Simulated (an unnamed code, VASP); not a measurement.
## One calculation of GaN, two programs

The input POSCAR:

```
GaN
1.0
    0.0000000000      2.1085153689      2.1085153689
    2.1085153689      0.0000000000      2.1085153689
    2.1085153689      2.1085153689      0.0000000000
Ga N
1 1
Direct
    0.5000000000      0.5000000000      0.5000000000
    0.0000000000      0.0000000000      0.0000000000
```

File INCAR.step1:

```
SYSTEM = GaN
PREC = Accurate
ENCUT = 1000
EDIFF = 1E-5
ISMEAR = 0
SIGMA = 0.01
LREAL = .FALSE.
LASPH = .TRUE.
NELM = 120
ALGO = Normal
ISIF = 2
LWAVE = .TRUE.
GGA = PE
NBANDS = 16
GGA_COMPAT = .FALSE.
```

Contents of INCAR.step2:

```
SYSTEM = GaN
PREC = Accurate
ENCUT = 1000
EDIFF = 1E-6
ISMEAR = 0
SIGMA = 0.01
LREAL = .FALSE.
LASPH = .TRUE.
NELM = 120
ALGO = Normal
ISIF = 2
LWAVE = .FALSE.
LCHARG = .TRUE.
GGA = PE
LHFCALC = .TRUE.
AEXX = 0.05
HFSCREEN = 0.1
PRECFOCK = Normal
LELF = .TRUE.
LVHAR = .TRUE.
ISTART = 1
NBANDS = 16
GGA_COMPAT = .FALSE.
```

File KPOINTS:

```
regular mesh
0
G
  6 6 6
  0 0 0
```

Input for the unnamed code:

```yaml
crystal:
  lattice:
    - [0.0, 2.1085153689, 2.1085153689]
    - [2.1085153689, 0.0, 2.1085153689]
    - [2.1085153689, 2.1085153689, 0.0]
  atoms:
    - { symbol: Ga, position: [0.5, 0.5, 0.5] }
    - { symbol: "N", position: [0.0, 0.0, 0.0] }
kpoints:
  mp_grid: { grid: [6, 6, 6] }
hamiltonian:
  xc: { exchange: pbe, correlation: pbe, exx: { coeff: 0.05, omega: 0.1 } }
scf:
  occupations: { method: fixed }
  n_extra_bands: 4
output:
  forces: true
  stress: true
  eigenvalues: true
```

Alike in both runs: task single point; functional PBE-based screened hybrid with a share of 0.05 of exact exchange and HFSCREEN = 0.1; k mesh 6 × 6 × 6; no spin polarisation.

|  | VASP | unnamed code |
| --- | --- | --- |
| version | VASP 6.6.1 | unnamed code |
| potentials or method | VASP PAW PBE potentials, release 64 (Ga_d, N_h) | plane waves |
| plane-wave cutoff (eV) | 1000 | 420 |
| occupations | gaussian, width 0.01 eV | fixed |
| valence electrons in the cell | 18 | 18 |

```csv
,VASP,unnamed code,unnamed code less VASP
gap on the k mesh at the Fermi level (eV),0.92,0.93,+0.009
```

VASP's potentials were made for PBE, not for PBE-based screened hybrid. The unnamed code's warnings: stress exchange threshold loose, stress scf threshold loose.

The k mesh is coarse, so the values compare programs but aren't converged.

Run times:

- unnamed code: 4.3 s of wall time on 4 threads of an Arm Neoverse V1, started by `dft run input.yaml --threads 4 --pin off --max-ram 3686MiB --backend cpu --events-out ev --progress --plain --runs-dir out`.

Each run was timed once on a host shared with other jobs, which can slow it. A time includes anything else that the run computed. The unnamed code was a development build. These times show the scale of the cost.
